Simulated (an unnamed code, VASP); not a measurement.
# Two plane-wave programs on In3SbAs2

The input INCAR:

```
SYSTEM = In3SbAs2
ALGO = Normal
EDIFF = 1E-7
ENCUT = 520
GGA = PE
ISIF = 2
ISMEAR = -1
LASPH = .TRUE.
LCHARG = .TRUE.
LELF = .TRUE.
LREAL = .FALSE.
LVHAR = .TRUE.
LWAVE = .FALSE.
NBANDS = 36
NELM = 100
PREC = Accurate
SIGMA = 0.02
```

File KPOINTS:

```
k-points
0
G
  8 8 8
  0 0 0
```

File POSCAR:

```
In3SbAs2
1.0
   -2.2142979453      2.2142979453      9.3801167315
    2.2142979453     -2.2142979453      9.3801167315
    2.2142979453      2.2142979453     -9.3801167315
As In Sb
2 3 1
Direct
    0.1706926284      0.1706926284      0.0000000000
    0.8293073716      0.8293073716      0.0000000000
    0.7500000000      0.2500000000      0.5000000000
    0.4088772157      0.9088772157      0.5000000000
    0.0911227843      0.5911227843      0.5000000000
    0.5000000000      0.5000000000      0.0000000000
```

Input for the unnamed code:

```yaml
crystal:
  lattice:
    - [-2.2142979453, 2.2142979453, 9.3801167315]
    - [2.2142979453, -2.2142979453, 9.3801167315]
    - [2.2142979453, 2.2142979453, -9.3801167315]
  atoms:
    - { symbol: As, position: [0.1706926284, 0.1706926284, 0.0] }
    - { symbol: In, position: [0.75, 0.25, 0.5] }
    - { symbol: As, position: [0.8293073716, 0.8293073716, 0.0] }
    - { symbol: In, position: [0.4088772157, 0.9088772157, 0.5] }
    - { symbol: Sb, position: [0.5, 0.5, 0.0] }
    - { symbol: In, position: [0.0911227843, 0.5911227843, 0.5] }
kpoints:
  mp_grid: { grid: [8, 8, 8] }
  band_path:
    path:
      - [0.0, 0.0, 0.0]
      - [0.0, 0.0, 0.5]
      - [0.25, 0.25, 0.25]
      - [0.0, 0.5, 0.0]
      - [0.5, 0.5, -0.5]
      - [0.2639314281, 0.7360685719, -0.2639314281]
      - [-0.2639314281, 0.2639314281, 0.2639314281]
      - [-0.0278628561, 0.0278628561, 0.5]
      - [0.5, 0.5, -0.0278628561]
    npoints: 1
hamiltonian:
  xc: pbe
scf:
  occupations: { method: fermi_dirac, width: 0.02 }
  n_extra_bands: 5
output:
  forces: true
  stress: true
  eigenvalues: true
```

Alike in both runs: task single point; functional PBE; k mesh 8 × 8 × 8; occupations fermi-dirac, width 0.02 eV; no spin polarisation.

|  | VASP | unnamed code |
| --- | --- | --- |
| version | VASP 6.6.1 | unnamed code |
| potentials or method | VASP PAW PBE potentials, release 64 (As, In_d, Sb) | plane waves, PAW |
| plane-wave cutoff (eV) | 520 | 420 |
| valence electrons in the cell | 54 | 84 |

```csv
,VASP,unnamed code,unnamed code less VASP
pressure (GPa),1.8,1.8,-0.03
rms of the force components (eV/Å),0.004,0.003,-0.0009
```

The functional is the same, so the differences come from potentials, cutoffs and numerics. VASP's potentials hold 54 valence electrons a cell and the unnamed code's 84, so a difference there can come from the potentials and not from the codes.

Spin-orbit coupling is off throughout.

Run times:

- unnamed code: 53 s of wall time on 2 threads of an Arm Neoverse N1, started by `dft run input.yaml --threads 2 --pin off --max-ram 3686MiB --backend cpu --events-out ev --progress --plain --runs-dir out`.

Each run was timed once on a host shared with other jobs, which can slow it. A run may also have computed things that aren't shown. The unnamed code was a development build. These times show the scale of the cost.
